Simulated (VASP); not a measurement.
# InAs: single point with PBE+D3(BJ)

InAs, a slab with vacuum:

```xyz
4
Lattice="4.3354 0.0000 0.0000 -2.1677 3.7545 0.0000 0.0000 0.0000 18.8391" Properties=species:S:1:pos:R:3 pbc="T T T"
In    0.0000    2.5030    5.2903
In    1.4451    3.7545    8.8636
As    2.1677    1.2515    4.5000
As   -0.7226    5.0060    8.0074
```

This cell differs from its parent crystal: layers slid over each other, then relaxed in part.

```
Program                : VASP 6.6.1
Task                   : single point
Functional             : PBE
Dispersion             : D3(BJ)
Potentials or basis    : VASP PAW PBE potentials, release 64 (In_d, As)
Cutoff                 : 400 eV
k mesh                 : 6 × 6 × 1
Occupations            : gaussian, width 0.05 eV
Spin                   : no spin polarisation
Dipole correction      : yes
Further INCAR settings : ALGO = Normal; EDIFF = 1e-06; NBANDS = 26; NELMDL = -8
```

```
Largest force              : 0.319 eV/Å
Band gap on the k mesh     : 0.13 eV (least direct gap 0.43 eV)
Dispersion energy per atom : -0.211 eV
```

Forces on the atoms (eV/Å):
```
In  -0.016 -0.064  0.006
In   0.127  0.009  0.010
As   0.204  0.010 -0.005
As  -0.315  0.045 -0.012
```

Levels at points of the mesh, in eV from the valence-band top:
| k point | band 16 | band 17 | band 18 | band 19 | band 20 | band 21 |
| --- | --- | --- | --- | --- | --- | --- |
| (0.00, 0.00, 0.00) | -0.72 | -0.30 | -0.23 | 0.52 | 0.73 | 2.16 |
| (0.50, 0.00, 0.00) | -2.00 | -1.38 | -0.30 | 0.13 | 1.28 | 2.40 |
| (0.00, 0.50, 0.00) | -1.93 | -1.45 | -0.57 | 0.43 | 1.61 | 2.13 |
| (0.50, 0.50, 0.00) | -1.95 | -1.38 | -1.02 | 0.86 | 1.58 | 1.85 |

It took 6.3 min on 1 thread of Intel(R) Xeon(R) Processor (Emerald Rapids), with other jobs on the host, peak memory 0.36 GiB.

Caveat: the cell differs from its parent crystal (layers slid over each other, then relaxed in part); semilocal functionals underestimate gaps, and a narrow one can read as zero; spin-orbit coupling is left out, which moves the levels of the heavy elements.
